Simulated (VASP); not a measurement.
MgO:

```xyz
4
Lattice="2.3511 -2.3511 0.0000 2.3511 2.3511 0.0000 0.0000 0.0000 3.3250" Properties=species:S:1:pos:R:3 pbc="T T T"
Mg    2.9389    0.0000    0.0000
Mg    1.7634    0.0000    1.6625
O     2.3511   -1.7634    0.8313
O     2.3511    1.7634    2.4938
```

The cell was generated, and may not be a known phase.

* Program: VASP 6.6.1
* Task: relaxation of cell and atoms
* Functional: PBE
* Potentials or basis: VASP PAW PBE potentials, release 64 (Mg_sv, O)
* Cutoff: 840 eV
* k mesh: 6 × 6 × 6
* Occupations: gaussian, width 0.1 eV
* Spin: no spin polarisation

At the start: pressure 48.6 GPa; volume 9.19 Å³/atom.

Q: How do energy, volume and symmetry change on relaxing?

A: Over 16 steps the energy falls by 2268.8 meV/atom and the volume is 12.19 Å³/atom (+32.7 %); space group C222_1 (No. 20, to 0.1 Å) before, I-4m2 (No. 119, to 0.1 Å).

The path:
| step | energy change (eV) | largest force (eV/Å) | pressure (GPa) | volume (Å³) |
| --- | --- | --- | --- | --- |
| 1 | 0.0000 | 7.5946 | 48.60 | 36.76 |
| 2 | -8.2651 | 1.5770 | -9.28 | 52.54 |
| 3 | -8.3561 | 1.3749 | -11.15 | 53.83 |
| 4 | -8.3955 | 1.0002 | -14.91 | 56.43 |
| 5 | -8.3967 | 1.2106 | -12.74 | 54.93 |
| 6 | -8.9241 | 0.5927 | 2.78 | 47.42 |
| 7 | -8.9252 | 0.5561 | 3.97 | 47.02 |
| 8 | -9.0157 | 0.3557 | 1.95 | 47.82 |
| 9 | -9.0595 | 0.1110 | -0.89 | 48.88 |
| 10 | -9.0687 | 0.0041 | 0.55 | 48.41 |
| 11 | -9.0693 | 0.0353 | 1.04 | 48.24 |
| 12 | -9.0736 | 0.0687 | -0.21 | 48.77 |
| 13 | -9.0736 | 0.0712 | -0.30 | 48.81 |
| 14 | -9.0748 | 0.0413 | 0.00 | 48.70 |
| 15 | -9.0750 | 0.0495 | 0.22 | 48.62 |
| 16 | -9.0753 | 0.0132 | -0.13 | 48.77 |

Final structure:
```yaml
crystal:
  lattice:
    - [2.34354, -2.34665, 0.00000]
    - [2.34354, 2.34665, 0.00000]
    - [0.00000, 0.00000, 4.43378]
  atoms:
    - { symbol: Mg, position: [0.75046, 0.75046, 0.00000] }
    - { symbol: Mg, position: [0.24954, 0.24954, 0.50000] }
    - { symbol: O, position: [0.74953, 0.25047, 0.25000] }
    - { symbol: O, position: [0.25047, 0.74953, 0.75000] }
```

Caveat: the volume moved by over 15 % at a fixed basis, so the end points are rough.

Time and hardware: the PBE cell relaxation behind this (4 atoms in its input) took 12 min of wall time on one MPI rank of AMD EPYC 7R43 (Zen 3). Command: `mpirun -np 1 vasp_std > vasp.out`. The host was shared with other jobs, which can slow a run.
